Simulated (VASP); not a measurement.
# Ca (Pm-3m) in VASP: notebook

Ca is run at these levels: BLYP; tasks: relaxation of cell and atoms, single point.

Program: VASP 6.6.1. These are calculated values, not measurements. Logs are shortened: lines on timing, memory, paths and dates and some standing lists are left out, and cuts for length are marked.

## (1) The cell of the first run

It takes space group Pm-3m (No. 221, cubic). The conventional cell has a = 3.612 Å, b = 3.612 Å, c = 3.612 Å, α = 90.00°, β = 90.00°, γ = 90.00°. Within 4.7 Å of Ca (site symmetry m-3m) lie 6 Ca at 3.61 Å.

This isn't the form of Ca at room conditions, which is fcc.

## (2) Relaxation of cell and atoms, BLYP

Input file INCAR:

```
PREC     = Accurate       # precision mode
ENCUT    = 500            # plane-wave cutoff, eV
EDIFF    = 1E-7           # SCF threshold, eV
ISMEAR   = -1             # smearing method
SIGMA    = 0.1            # smearing width, eV
LREAL    = False          # projectors in reciprocal space
LASPH    = True           # aspherical terms in the spheres
NELM     = 120            # most SCF steps
ALGO     = Normal         # electronic algorithm
ISIF     = 3              # what is computed and relaxed
LWAVE    = False          # write WAVECAR
LCHARG   = False          # write CHGCAR
GGA      = B5             # functional
ALDAX    = 1.0          
AGGAX    = 1.0          
AGGAC    = 1.0          
ALDAC    = 0.0          
IBRION   = 2              # ionic algorithm
NSW      = 80             # ionic steps
EDIFFG   = -0.01          # ionic threshold
GGA_COMPAT= False        
NELMIN   = 4
```

Input file KPOINTS:

```
regular mesh
0
Gamma
  9 9 9
```

Input file POSCAR:

```
Ca
1.0
    3.6119528465      0.0000000000      0.0000000000
    0.0000000000      3.6119528465      0.0000000000
    0.0000000000      0.0000000000      3.6119528465
Ca
1
Direct
    0.0000000000      0.0000000000      0.0000000000
```

Potentials or basis: VASP PAW PBE potentials, release 64 (Ca_sv).

On the command line:

```console
cat potpaw_PBE.64/Ca_sv/POTCAR > POTCAR
mpirun -np 1 vasp_std > vasp.out
```

OUTCAR:

```text
PREC = Accurate
   ENCUT = 500
   EDIFF = 1E-7
   ISMEAR = -1
   LREAL = False
   LASPH = True
   NELM = 120
   ISIF = 3
   GGA = B5
   IBRION = 2
   NSW = 80
   EDIFFG = -0.01
   NELMIN = 4

 ion  position               nearest neighbor table
   1  0.000  0.000  0.000-

  LATTYP: Found a simple cubic cell.
 ALAT       =     3.6119528465

  Lattice vectors:

 A1 = (   3.6119528465,   0.0000000000,   0.0000000000)
 A2 = (   0.0000000000,   3.6119528465,   0.0000000000)
 A3 = (   0.0000000000,   0.0000000000,   3.6119528465)

Analysis of symmetry for initial positions (statically):
=====================================================================
 Subroutine PRICEL returns:
 Original cell was already a primitive cell.

 Routine SETGRP: Setting up the symmetry group for a
 simple cubic supercell.

 Subroutine GETGRP returns: Found 48 space group operations
 (whereof 48 operations were pure point group operations)
 out of a pool of 48 trial point group operations.

The static configuration has the point symmetry O_h .

Analysis of symmetry for dynamics (positions and initial velocities):
=====================================================================
 Subroutine PRICEL returns:
 Original cell was already a primitive cell.

 Routine SETGRP: Setting up the symmetry group for a
 simple cubic supercell.

 Subroutine GETGRP returns: Found 48 space group operations
 (whereof 48 operations were pure point group operations)
 out of a pool of 48 trial point group operations.

The dynamic configuration has the point symmetry O_h .

 Subroutine INISYM returns: Found 48 space group operations
 (whereof 48 operations are pure point group operations),
 and found     1 'primitive' translations

----------------------------------------------------------------------------------------

                                     Primitive cell

  volume of cell :      47.1223

  direct lattice vectors                    reciprocal lattice vectors
     3.611952846  0.000000000  0.000000000     0.276858542  0.000000000  0.000000000
     0.000000000  3.611952846  0.000000000     0.000000000  0.276858542  0.000000000
     0.000000000  0.000000000  3.611952846     0.000000000  0.000000000  0.276858542

  length of vectors
     3.611952846  3.611952846  3.611952846     0.276858542  0.276858542  0.276858542

  position of ions in fractional coordinates (direct lattice)
     0.000000000  0.000000000  0.000000000

  ion indices of the primitive-cell ions
   primitive index   ion index
                 1           1

----------------------------------------------------------------------------------------

 KPOINTS: regular mesh

Automatic generation of k-mesh.
 Grid dimensions read from file:
 generate k-points for:    9    9    9

 Generating k-lattice:

  Cartesian coordinates                     Fractional coordinates (reciprocal lattice)
     0.030762060  0.000000000  0.000000000     0.111111111  0.000000000  0.000000000
     0.000000000  0.030762060  0.000000000     0.000000000  0.111111111  0.000000000
     0.000000000  0.000000000  0.030762060     0.000000000  0.000000000  0.111111111

  Length of vectors
     0.030762060  0.030762060  0.030762060

  Shift w.r.t. Gamma in fractional coordinates (k-lattice)
     0.000000000  0.000000000  0.000000000

 Subroutine IBZKPT returns following result:
 ===========================================

 Found     35 irreducible k-points:

 Following reciprocal coordinates:
            Coordinates               Weight
  0.000000  0.000000  0.000000      1.000000
  0.111111  0.000000  0.000000      6.000000
  0.222222  0.000000  0.000000      6.000000
  0.333333  0.000000  0.000000      6.000000
  0.444444  0.000000  0.000000      6.000000
  0.111111  0.111111  0.000000     12.000000
[... 16 lines left out ...]
  0.333333  0.333333  0.111111     24.000000
  0.444444  0.333333  0.111111     48.000000
 [... further k-points ...]
   k-points           NKPTS =     35   k-points in BZ     NKDIM =     35   number of bands    NBANDS=      9
   number of dos      NEDOS =    301   number of ions     NIONS =      1
   total plane-waves  NPLWV =  21952
   dimension x,y,z NGX =    28 NGY =   28 NGZ =   28
   dimension x,y,z NGXF=    56 NGYF=   56 NGZF=   56
   ions per type =               1
   NGX,Y,Z   is equivalent  to a cutoff of  12.89, 12.89, 12.89 a.u.
   NGXF,Y,Z  is equivalent  to a cutoff of  25.77, 25.77, 25.77 a.u.
 SYSTEM =  unknown system
   PREC   = accura    normal or accurate (medium, high low for compatibility)
   ISTART =      0    job   : 0-new  1-cont  2-samecut
   ICHARG =      2    charge: 1-file 2-atom 10-const
   ISPIN  =      1    spin polarized calculation?
   LNONCOLLINEAR =      F non collinear calculations
   LSORBIT =      F    spin-orbit coupling
   LASPH  =      T    aspherical Exc in radial PAW
   ENCUT  =  500.0 eV  36.75 Ry    6.06 a.u.   6.59  6.59  6.59*2*pi/ulx,y,z
   NELM   =    120;   NELMIN=  4; NELMDL= -5     # of ELM steps
   EDIFF  = 0.1E-06   stopping-criterion for ELM
   LREAL  =      F    real-space projection
   EDIFFG = -.1E-01   stopping-criterion for IOM
   NSW    =     80    number of steps for IOM
   IBRION =      2    ionic relax: 0-MD 1-quasi-New 2-CG
   NFREE  =      1    steps in history (QN), initial steepest desc. (CG)
   ISIF   =      3    stress and relaxation
   ISYM   =      2    0-nonsym 1-usesym 2-fastsym
   POTIM  = 0.5000    time-step for ionic-motion
   TEBEG  =    0.0;   TEEND  =   0.0 temperature during run
   PSTRESS=    0.0 pullay stress
   NELECT =      10.0000    total number of electrons
   NUPDOWN=      -1.0000    fix difference up-down
   EMIN   =  10.00;   EMAX   =-10.00  energy-range for DOS
   EFERMI =   0.00;   METHOD = LEGACY
   ISMEAR =    -1;   SIGMA  =   0.10  broadening in eV -4-tet -1-fermi 0-gaus
   EFERMI_NEDOS =   21; number of points for ismear=-14 and -15
   IALGO  =     38    algorithm
   IMIX   =      4    mixing-type and parameters
     AMIX     =   0.40;   BMIX     =  1.00
     AMIX_MAG =   1.60;   BMIX_MAG =  1.00
  volume/ion in A,a.u.               =      47.12       318.00
  Fermi-wavevector in a.u.,A,eV,Ry     =   0.976486  1.845291 12.973498  0.953525
  Thomas-Fermi vector in A             =   2.107109
   LORBIT       =      0    0 simple, 1 ext, 2 COOP (PROOUT), +10 PAW based schemes
   GGA     = B5    functional components
   LHFCALC =     F    Hartree Fock is set to
   AEXX    =    0.0000 exact exchange contribution
   IVDW    =     0    specifies the selected vdW correction
   LEPSILON=     F    determine dielectric tensor
   LRPA    =     F    only Hartree local field effects (RPA)
 conjugate gradient relaxation of ions
 non-spin polarized calculation
  energy-cutoff  :      500.00
  volume of cell :       47.12
 maximum number of plane-waves:      1215
 NGX is ok and might be reduce to    28

--------------------------------------- Ionic step        1  -------------------------------------------

 number of electron      10.0000004 magnetization

 Free energy of the ion-electron system (eV)
  ---------------------------------------------------
  ext. energy  EPLUGINS =         0.00000000
  ---------------------------------------------------
  free energy    TOTEN  =        -0.89305745 eV

  energy without entropy =       -0.84656000  energy(sigma->0) =       -0.86980873

------------------------ aborting loop because EDIFF is reached ----------------------------------------

  FORCE on cell =-STRESS in cart. coord.  units (eV):
  Direction    XX          YY          ZZ          XY          YZ          ZX
  --------------------------------------------------------------------------------------
  -------------------------------------------------------------------------------------
  Total       -0.0785458     -0.0785458     -0.0785458     -0.0000000     -0.0000000      0.0000000
  in kB       -2.6705899     -2.6705899     -2.6705899     -0.0000000     -0.0000000      0.0000000
  external PRESSURE =      -2.6705899 kB  Pullay stress =       0.0000000 kB
[... 55 lines left out ...]
  energy  without entropy=       -0.8478964242  energy(sigma->0) =       -0.87083954

--------------------------------------- Ionic step        3  -------------------------------------------

 number of electron      10.0000000 magnetization

 Free energy of the ion-electron system (eV)
  ---------------------------------------------------
  ext. energy  EPLUGINS =         0.00000000
  ---------------------------------------------------
  free energy    TOTEN  =        -0.89435241 eV

  energy without entropy =       -0.84978186  energy(sigma->0) =       -0.87206713

 E-fermi :   2.0151     XC(G=0):  -7.0397

 val. band max:        2.0064975884   @ k =   0.4444   0.2222   0.0000
 cond. band min:       2.1092246823   @ k =   0.4444   0.2222   0.1111
 fundamental gap:      0.1027270939
 Fermi energy:         2.0151086733

 k-point     1 :       0.0000    0.0000    0.0000
  band No.  band energies     occupation
      1     -40.2458      2.00000
      2     -21.2670      2.00000
      3     -21.2670      2.00000
      4     -21.2670      2.00000
      5      -1.7083      2.00000
      6       2.7097      0.00192
      7       2.7097      0.00192
      8       5.6911      0.00000
      9       5.6911      0.00000
[... 265 lines left out ...]
 k-point    24 :       0.4444    0.3333    0.1111
  band No.  band energies     occupation
      1     -40.2185      2.00000
      2     -21.4224      2.00000
      3     -21.3802      2.00000
      4     -21.2610      2.00000
      5       1.6085      1.96628
      6       2.4386      0.02856
      7       3.7787      0.00000
      8       3.9798      0.00000
      9       4.9508      0.00000

 [... further k-points ...]

------------------------ aborting loop because EDIFF is reached ----------------------------------------

  FORCE on cell =-STRESS in cart. coord.  units (eV):
  Direction    XX          YY          ZZ          XY          YZ          ZX
  --------------------------------------------------------------------------------------
  -------------------------------------------------------------------------------------
  Total        0.0012381      0.0012381      0.0012381      0.0000000      0.0000000      0.0000000
  in kB        0.0436066      0.0436066      0.0436066      0.0000000      0.0000000      0.0000000
  external PRESSURE =       0.0436066 kB  Pullay stress =       0.0000000 kB
[... 16 lines left out ...]
  FREE ENERGIE OF THE ION-ELECTRON SYSTEM (eV)
  ---------------------------------------------------
  free  energy   TOTEN  =        -0.8943524080 eV

  energy  without entropy=       -0.8497818597  energy(sigma->0) =       -0.87206713

 reached required accuracy - stopping structural energy minimisation
```

It took 61 s on 1 thread of Intel Xeon 8481C, shared host; peak memory 0.16 GiB.

Results:

```
Free energy                           : -0.8944 eV
Relaxed volume                        : 45.49 Å³/atom
Relaxed cell                          : a = 3.570 Å, b = 3.570 Å, c = 3.570 Å, α = 90.00°, β = 90.00°, γ = 90.00°
Space group after relaxing (to 0.1 Å) : Pm-3m (No. 221)
Energy gained by relaxing             : 1.3 meV/atom
Ionic steps                           : 3
Pressure after relaxing               : 0.0 GPa
Band gap on the k mesh                : zero (bands 5 and 6 overlap by 0.68 eV)
```

The path:
| step | energy change (eV) | largest force (eV/Å) | pressure (GPa) | volume (Å³) |
| --- | --- | --- | --- | --- |
| 1 | 0.0000 | 0.0000 | -0.27 | 47.12 |
| 2 | -0.0007 | 0.0000 | -0.18 | 46.59 |
| 3 | -0.0013 | 0.0000 | 0.00 | 45.49 |

Final structure:
```
Ca
1.0
     3.56978    0.00000    0.00000
     0.00000    3.56978    0.00000
     0.00000    0.00000    3.56978
Ca
1
Direct
  0.00000 0.00000 0.00000
```

Caveat: the PAW data sets were made with another functional, which shifts forces and pressure a little.

## (3) Single point, BLYP

This run uses another cell than the first one, of 45.55 Å³/atom.

Input file INCAR:

```
AGGAC    = 1.0          
AGGAX    = 1.0          
ALDAC    = 0.0          
ALDAX    = 1.0          
ALGO     = Normal         # electronic algorithm
EDIFF    = 1E-6           # SCF threshold, eV
ENCUT    = 500            # plane-wave cutoff, eV
GGA      = B5             # functional
GGA_COMPAT= False        
ISIF     = 2              # what is computed and relaxed
ISMEAR   = -1             # smearing method
LASPH    = True           # aspherical terms in the spheres
LCHARG   = True           # write CHGCAR
LELF     = True           # ELF
LREAL    = False          # projectors in reciprocal space
LVHAR    = True         
LWAVE    = False          # write WAVECAR
NBANDS   = 11             # bands
NELM     = 120            # most SCF steps
PREC     = Accurate       # precision mode
SIGMA    = 0.1            # smearing width, eV
```

Input file KPOINTS:

```
k-points
0
Gamma
  9 9 9
```

Input file POSCAR:

```
Ca
1.0
    3.5712984073      0.0000000000      0.0000000000
    0.0000000000      3.5712984073      0.0000000000
    0.0000000000      0.0000000000      3.5712984073
Ca
1
Direct
    0.0000000000      0.0000000000      0.0000000000
```

Potentials or basis: VASP PAW PBE potentials, release 64 (Ca_sv).

On the command line:

```console
cat potpaw_PBE.64/Ca_sv/POTCAR > POTCAR
mpirun -np 1 vasp_std > vasp.out
```

It took 22 s on 1 thread of Intel Xeon 8481C, shared host; peak memory 0.16 GiB.

It converged, with:

```
Free energy            : -0.8941 eV
Pressure               : 0.0 GPa
Band gap on the k mesh : zero (bands 5 and 6 overlap by 0.68 eV)
```

Levels at points of the mesh, in eV from the Fermi level:
```
           k point  band 3  band 4  band 5  band 6  band 7  band 8
(0.00, 0.00, 0.00)  -23.28  -23.28   -3.72    0.69    0.69    3.67
```

Caveat: the PAW data sets were made with another functional, which shifts forces and pressure a little.

The gap in the log of VASP goes by the Fermi energy; the results here count the filled bands.